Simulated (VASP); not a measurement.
# Al9H in VASP: further runs

Runs on Al9H. Level: PBE. Tasks: single point.

Program: VASP 6.6.1. These are calculated values, not measurements. Logs are shortened: lines on timing, memory, paths and dates and some standing lists are left out, and cuts for length are marked.

## Step 1: The cell of the first run

The cell holds a slab with vacuum, 10 atoms: a = 2.854 Å, b = 9.808 Å, c = 21.790 Å, α = 90.00°, β = 90.00°, γ = 98.37°.

## Step 2: Single point, PBE

File INCAR:

```
SYSTEM = Al9H
  PREC = Accurate
  ENCUT = 520
  EDIFF = 1E-6
  ISMEAR = 0
  SIGMA = 0.1
  LREAL = .False.
  LASPH = .True.
  NELM = 100
  ALGO = Normal
  ISIF = 2
  LWAVE = .False.
  LCHARG = .False.
  LDIPOL = .True.
  IDIPOL = 3
  DIPOL = 0.5 0.5 0.321
  GGA = PE
  NBANDS = 25
```

File KPOINTS:

```
regular mesh
0
Gamma
  9 3 1
  0 0 0
```

File POSCAR:

```
Al9H
1.0
    2.8543223330      0.0000000000      0.0000000000
   -1.4271611665      9.7033329366      0.0000000000
    0.0000000000      0.0000000000     21.7902708969
Al H
9 1
Direct
    0.5324485604      0.0648971207      0.1835681630
    0.6709687938      0.3419375876      0.2292758741
    0.2986728405      0.5973456810      0.2384174163
    0.9263768872      0.8527537744      0.2475589585
    0.0639738222      0.1277383808      0.2937147080
    0.1995905480      0.4042696935      0.3452583266
    0.8288544886      0.6597110299      0.3524478004
    0.4526361687      0.9111292155      0.3607640453
    0.5925232094      0.1814597089      0.4034034702
    0.9675232094      0.5564597089      0.5534704435
```

Potentials or basis: VASP PAW PBE potentials, release 64 (Al, H).

Started as:

```sh
$ cat potpaw_PBE.64/Al/POTCAR potpaw_PBE.64/H/POTCAR > POTCAR
$ mpirun -np 1 vasp_std > vasp.out
```

OUTCAR:

```text
SYSTEM = Al9H
   PREC = Accurate
   ENCUT = 520
   EDIFF = 1E-6
   ISMEAR = 0
   LREAL = .False.
   LASPH = .True.
   NELM = 100
   ISIF = 2
   GGA = PE

 ion  position               nearest neighbor table
   1  0.532  0.065  0.184-   5 2.86   5 2.86   2 2.87   4 2.87   4 2.87
   2  0.671  0.342  0.229-   1 2.87   3 2.87   3 2.87   5 2.89   5 2.89   6 2.96   6 2.97
   3  0.299  0.597  0.238-   4 2.87   4 2.87   2 2.87   2 2.87   7 2.93   7 2.93   6 2.99
   4  0.926  0.853  0.248-   5 2.85   3 2.87   3 2.87   1 2.87   1 2.87   8 2.90   8 2.91   7 2.96

   5  0.064  0.128  0.294-   9 2.83   9 2.83   4 2.85   1 2.86   1 2.86   2 2.89   2 2.89   6 2.91
                             8 2.93   8 2.93
   6  0.200  0.404  0.345-   7 2.86   7 2.87   9 2.88   9 2.89   5 2.91   2 2.96   2 2.97   3 2.99

   7  0.829  0.660  0.352-   8 2.83   8 2.83   6 2.86   6 2.87   3 2.93   3 2.93   4 2.96
   8  0.453  0.911  0.361-   9 2.78   7 2.83   7 2.83   4 2.90   4 2.91   5 2.93   5 2.93
   9  0.593  0.181  0.403-   8 2.78   5 2.83   5 2.83   6 2.88   6 2.89
  10  0.968  0.556  0.553-

  LATTYP: Found a base centered orthorhombic cell.
 ALAT       =     2.8543223330
 B/A-ratio  =     6.7990449603
 C/A-ratio  =     7.6341311018

  Lattice vectors:

 A1 = (   1.4271611665,  -9.7033329366,   0.0000000000)
 A2 = (   1.4271611665,   9.7033329366,   0.0000000000)
 A3 = (   0.0000000000,   0.0000000000,  21.7902708969)

Analysis of symmetry for initial positions (statically):
=====================================================================
 Subroutine PRICEL returns:
 Original cell was already a primitive cell.

 Routine SETGRP: Setting up the symmetry group for a
 base centered orthorhombic supercell.

 Subroutine GETGRP returns: Found  1 space group operations
 (whereof  1 operations were pure point group operations)
 out of a pool of  8 trial point group operations.

The static configuration has the point symmetry C_1 .

Analysis of symmetry for dynamics (positions and initial velocities):
=====================================================================
 Subroutine PRICEL returns:
 Original cell was already a primitive cell.

 Routine SETGRP: Setting up the symmetry group for a
 base centered orthorhombic supercell.

 Subroutine GETGRP returns: Found  1 space group operations
 (whereof  1 operations were pure point group operations)
 out of a pool of  8 trial point group operations.

The dynamic configuration has the point symmetry C_1 .

 Subroutine INISYM returns: Found  1 space group operations
 (whereof  1 operations are pure point group operations),
 and found     1 'primitive' translations

----------------------------------------------------------------------------------------

                                     Primitive cell

  volume of cell :     603.5129

  direct lattice vectors                    reciprocal lattice vectors
     2.854322333  0.000000000  0.000000000     0.350345856  0.051528686  0.000000000
    -1.427161166  9.703332937  0.000000000     0.000000000  0.103057373  0.000000000
     0.000000000  0.000000000 21.790270897     0.000000000  0.000000000  0.045892041

  length of vectors
     2.854322333  9.807724460 21.790270897     0.354114987  0.103057373  0.045892041

  position of ions in fractional coordinates (direct lattice)
     0.532448560  0.064897121  0.183568163
     0.670968794  0.341937588  0.229275874
     0.298672840  0.597345681  0.238417416
     0.926376887  0.852753774  0.247558959
     0.063973822  0.127738381  0.293714708
     0.199590548  0.404269693  0.345258327
     0.828854489  0.659711030  0.352447800
     0.452636169  0.911129215  0.360764045
     0.592523209  0.181459709  0.403403470
     0.967523209  0.556459709  0.553470443

  ion indices of the primitive-cell ions
   primitive index   ion index
                 1           1
                 2           2
                 3           3
                 4           4
                 5           5
                 6           6
                 7           7
                 8           8
[... 41 lines left out ...]
 -----------------------------------------------------------------------------

 WARNING: IBZKPT: internal override: KBLOWUP is changed to .FALSE.
      ... skipping the blow-up phase ...

 Subroutine IBZKPT returns following result:
 ===========================================

 Found     14 irreducible k-points:

 Following reciprocal coordinates:
            Coordinates               Weight
  0.000000  0.000000  0.000000      1.000000
  0.111111  0.000000  0.000000      2.000000
  0.222222  0.000000  0.000000      2.000000
  0.333333 -0.000000  0.000000      2.000000
  0.444444  0.000000  0.000000      2.000000
  0.000000  0.333333  0.000000      2.000000
  0.111111  0.333333  0.000000      2.000000
  0.222222  0.333333  0.000000      2.000000
  0.333333  0.333333  0.000000      2.000000
  0.444444  0.333333  0.000000      2.000000
 -0.444444  0.333333  0.000000      2.000000
 -0.333333  0.333333  0.000000      2.000000
 -0.222222  0.333333  0.000000      2.000000
 -0.111111  0.333333  0.000000      2.000000
   k-points           NKPTS =     14   k-points in BZ     NKDIM =     14   number of bands    NBANDS=     25
   number of dos      NEDOS =    301   number of ions     NIONS =     10
   total plane-waves  NPLWV = 311040
   dimension x,y,z NGX =    24 NGY =   80 NGZ =  162
   dimension x,y,z NGXF=    48 NGYF=  160 NGZF=  324
   ions per type =               9   1
   NGX,Y,Z   is equivalent  to a cutoff of  13.98, 13.56, 12.36 a.u.
   NGXF,Y,Z  is equivalent  to a cutoff of  27.96, 27.12, 24.72 a.u.
 SYSTEM =  Al9H
   PREC   = accura    normal or accurate (medium, high low for compatibility)
   ISTART =      0    job   : 0-new  1-cont  2-samecut
   ICHARG =      2    charge: 1-file 2-atom 10-const
   ISPIN  =      1    spin polarized calculation?
   LNONCOLLINEAR =      F non collinear calculations
   LSORBIT =      F    spin-orbit coupling
   LASPH  =      T    aspherical Exc in radial PAW
   ENCUT  =  520.0 eV  38.22 Ry    6.18 a.u.   5.31 18.24 40.52*2*pi/ulx,y,z
   NELM   =    100;   NELMIN=  2; NELMDL= -5     # of ELM steps
   EDIFF  = 0.1E-05   stopping-criterion for ELM
   LREAL  =      F    real-space projection
   EDIFFG = 0.1E-04   stopping-criterion for IOM
   NSW    =      0    number of steps for IOM
   IBRION =     -1    ionic relax: 0-MD 1-quasi-New 2-CG
   NFREE  =      0    steps in history (QN), initial steepest desc. (CG)
   ISIF   =      2    stress and relaxation
   ISYM   =      2    0-nonsym 1-usesym 2-fastsym
   POTIM  = 0.5000    time-step for ionic-motion
   TEBEG  =    0.0;   TEEND  =   0.0 temperature during run
   PSTRESS=    0.0 pullay stress
   NELECT =      28.0000    total number of electrons
   NUPDOWN=      -1.0000    fix difference up-down
   EMIN   =  10.00;   EMAX   =-10.00  energy-range for DOS
   EFERMI =   0.00;   METHOD = LEGACY
   ISMEAR =     0;   SIGMA  =   0.10  broadening in eV -4-tet -1-fermi 0-gaus
   EFERMI_NEDOS =   21; number of points for ismear=-14 and -15
   IALGO  =     38    algorithm
   IMIX   =      4    mixing-type and parameters
     AMIX     =   0.40;   BMIX     =  1.00
     AMIX_MAG =   1.60;   BMIX_MAG =  1.00
  volume/ion in A,a.u.               =      60.35       407.27
  Fermi-wavevector in a.u.,A,eV,Ry     =   0.588255  1.111640  4.708207  0.346043
  Thomas-Fermi vector in A             =   1.635447
   LORBIT       =      0    0 simple, 1 ext, 2 COOP (PROOUT), +10 PAW based schemes
   GGA     = PE    functional components
   LHFCALC =     F    Hartree Fock is set to
   AEXX    =    0.0000 exact exchange contribution
   IVDW    =     0    specifies the selected vdW correction
   LEPSILON=     F    determine dielectric tensor
   LRPA    =     F    only Hartree local field effects (RPA)
 non-spin polarized calculation
 Gauss-broadening in eV      SIGMA  =   0.10
  energy-cutoff  :      520.00
  volume of cell :      603.51
 maximum number of plane-waves:     16329
 NGX is ok and might be reduce to    24

 dipolmoment           0.000000      0.000000     -0.000004 electrons x Angstroem

 number of electron      28.0000000 magnetization

 dipolmoment           0.000000      0.000000      0.269415 electrons x Angstroem

 Free energy of the ion-electron system (eV)
  ---------------------------------------------------
  ext. energy  EPLUGINS =         0.00000000
  ---------------------------------------------------
  free energy    TOTEN  =       -31.34085991 eV

  energy without entropy =      -31.32242532  energy(sigma->0) =      -31.33164262

 E-fermi :  -1.6109     XC(G=0):  -3.6976

 val. band max:       -1.6454820622   @ k =   0.4444   0.0000   0.0000
 cond. band min:      -1.5680235993   @ k =  -0.3333   0.3333   0.0000
 fundamental gap:      0.0774584629
 Fermi energy:        -1.6109496217

 k-point     1 :       0.0000    0.0000    0.0000
  band No.  band energies     occupation
      1     -11.6618      2.00000
      2     -10.1198      2.00000
      3     -10.0014      2.00000
      4      -9.3745      2.00000
      5      -7.5274      2.00000
      6      -7.5051      2.00000
[... 381 lines left out ...]
     24       2.7844      0.00000
     25       2.8509      0.00000

------------------------ aborting loop because EDIFF is reached ----------------------------------------

 vacuum level on the upper side and lower side of the slab       (xc-potential included)         0.804        -0.901

  FORCE on cell =-STRESS in cart. coord.  units (eV):
  Direction    XX          YY          ZZ          XY          YZ          ZX
  --------------------------------------------------------------------------------------
  -------------------------------------------------------------------------------------
  Total       -7.8393855     -5.9092421     -0.3077634      1.0003239     -0.5240396     -0.0306065
  in kB      -20.8116265    -15.6875741     -0.8170357      2.6556122     -1.3911954     -0.0812526
  external PRESSURE =     -12.4387454 kB  Pullay stress =       0.0000000 kB

 VOLUME and BASIS-vectors are now :
 -----------------------------------------------------------------------------
  energy-cutoff  :      520.00
  volume of cell :      603.51
      direct lattice vectors                 reciprocal lattice vectors
     2.854322333  0.000000000  0.000000000     0.350345856  0.051528686  0.000000000
    -1.427161166  9.703332937  0.000000000     0.000000000  0.103057373  0.000000000
     0.000000000  0.000000000 21.790270897     0.000000000  0.000000000  0.045892041

 POSITION                                       TOTAL-FORCE (eV/Angst)
 -----------------------------------------------------------------------------------
      1.42716      0.62972      4.00000         0.007475      0.171131      0.119935
      1.42716      3.31793      4.99598         0.002843      0.071089     -0.013328
     -0.00000      5.79624      5.19518        -0.005912     -0.001443      0.005048
      1.42716      8.27455      5.39438        -0.004144     -0.178255     -0.195232
      0.00030      1.23949      6.40012        -0.001706      0.020753     -0.030437
     -0.00726      3.92276      7.52327         0.013310      0.095072      0.065549
      1.42430      6.40140      7.67993         0.001873     -0.127370      0.051131
     -0.00836      8.84099      7.86115         0.000056     -0.019884      0.095653
      1.43228      1.76076      8.79027        -0.012444     -0.020768     -0.015920
      1.96747      5.39951     12.06027        -0.001351     -0.010324     -0.082399
 -----------------------------------------------------------------------------------
    total drift:                               -0.000008     -0.000008      0.000075

  FREE ENERGIE OF THE ION-ELECTRON SYSTEM (eV)
  ---------------------------------------------------
  free  energy   TOTEN  =       -31.3408599138 eV

  energy  without entropy=      -31.3224253169  energy(sigma->0) =      -31.33164262

 vacuum level on the upper side and lower side of the slab         4.249         2.503
```

It took 3.5 min on 1 thread of AMD EPYC 9R45 (Zen 5), shared host; peak memory 0.68 GiB.

Results:

| Item | Value |
| --- | --- |
| Free energy | -31.3409 eV |
| Largest force | 0.264 eV/Å |
| Band gap on the k mesh | zero (bands 14 and 15 overlap by 1.22 eV) |

Forces in eV/Å, atoms in the order of the input:
```
Al   0.007  0.171  0.120
Al   0.003  0.071 -0.013
Al  -0.006 -0.001  0.005
Al  -0.004 -0.178 -0.195
Al  -0.002  0.021 -0.030
Al   0.013  0.095  0.066
Al   0.002 -0.127  0.051
Al   0.000 -0.020  0.096
Al  -0.012 -0.021 -0.016
H   -0.001 -0.010 -0.082
```

(Continued in part 2 of 2.)

The gap in the log of VASP goes by the Fermi energy; the results here count the filled bands.